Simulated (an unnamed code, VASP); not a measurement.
# Two plane-wave programs on Re

```
CELL_PARAMETERS angstrom
0.10267 2.02764 2.02764
2.02764 0.10267 2.02764
2.02764 2.02764 0.10267
ATOMIC_POSITIONS crystal
Re 0.00000 0.00000 0.00000
```

Alike in both runs: task single point; functional r2SCAN; k mesh 22 × 22 × 22; occupations gaussian, width 0.15 eV; no spin polarisation.

|  | VASP | unnamed code |
| --- | --- | --- |
| version | VASP 6.6.1 | unnamed code |
| potentials or method | VASP PAW PBE potentials, release 64 (Re) | scalar-relativistic, plane waves, PAW |
| plane-wave cutoff (eV) | 520 | 500 |
| valence electrons in the cell | 7 | 15 |

The unnamed code gave:

* gap on the k mesh at the Fermi level (eV): none
* pressure (GPa): -13.1
* traceless stress, the component that is largest in VASP (GPa): -10.41

Q: Which values does VASP return?

A: gap on the k mesh at the Fermi level (eV): none; pressure (GPa): -13.4; traceless stress, the component that is largest in VASP (GPa): -10.30.

VASP's potentials were made for PBE, not for r2SCAN. A gap of «none» marks a metal or a gap that the smearing closes. With one functional, cell and mesh, what is left measures potentials, basis and numerics. VASP's potentials hold 7 valence electrons a cell and the unnamed code's 15, so a difference there can come from the potentials and not from the codes.

Spin-orbit coupling is off throughout.

Cost of the runs:

|  | VASP | unnamed code |
| --- | --- | --- |
| wall time | not given | 12 s |
| run on | 1 core | 1 thread |
| processor | AMD EPYC 7R13 (Zen 3) | virtual AMD Turin (Zen 5) |
| launch command | `mpirun -np 1 vasp_std > vasp.out` | `dft run input.yaml --threads 1 --pin off --max-ram 2560MiB --backend cpu --events-out ev --progress --plain --runs-dir out` |

Each run was timed once on a host shared with other jobs, which can slow it. A run may also have computed things that aren't shown. The unnamed code was a development build.
